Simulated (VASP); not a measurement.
## GaSb: single point with PBE+D3(BJ)

The system is GaSb, a slab with vacuum.

```xyz
4
Lattice="4.3492 0.0000 0.0000 -2.1746 3.7665 0.0000 0.0000 0.0000 18.9103" Properties=species:S:1:pos:R:3 pbc="T T T"
Ga    0.0000    2.5110    5.2051
Ga    2.1746    3.7665   10.2603
Sb    2.1746    1.2555    4.5000
Sb    0.0000    5.0220    9.5551
```

This cell differs from its parent crystal: layers slid over each other.

```
Program                : VASP 6.6.1
Task                   : single point
Functional             : PBE
Dispersion             : D3(BJ)
Potentials or basis    : VASP PAW PBE potentials, release 64 (Ga_d, Sb)
Cutoff                 : 400 eV
k mesh                 : 6 × 6 × 1
Occupations            : gaussian, width 0.05 eV
Spin                   : no spin polarisation
Dipole correction      : yes
Further INCAR settings : ALGO = Normal; EDIFF = 1e-06; NBANDS = 26; NELMDL = -8
```

```
Largest force              : 0.113 eV/Å
Band gap on the k mesh     : 0.47 eV (least direct gap 0.54 eV)
Dispersion energy per atom : -0.177 eV
```

Forces in eV/Å, atoms in the order of the input:
```
Ga   0.000  0.000  0.084
Ga   0.000  0.000  0.020
Sb   0.000  0.000  0.009
Sb   0.000  0.000 -0.113
```

Levels at points of the mesh, in eV from the valence-band top:
```
           k point  band 15  band 16  band 17  band 18  band 19  band 20  band 21  band 22
(0.00, 0.00, 0.00)    -0.45    -0.45    -0.07    -0.07     0.47     0.85     2.37     3.51
(0.50, 0.00, 0.00)    -1.78    -1.40    -1.11    -0.60     0.78     1.26     1.85     2.26
```

It took 86 s on 1 thread of Intel(R) Xeon(R) Processor (Emerald Rapids), on a shared host, peak memory 0.3 GiB.

Caveat: the cell differs from its parent crystal (layers slid over each other); semilocal functionals underestimate gaps, and a narrow one can read as zero; spin-orbit coupling is left out, which moves the levels of the heavy elements.
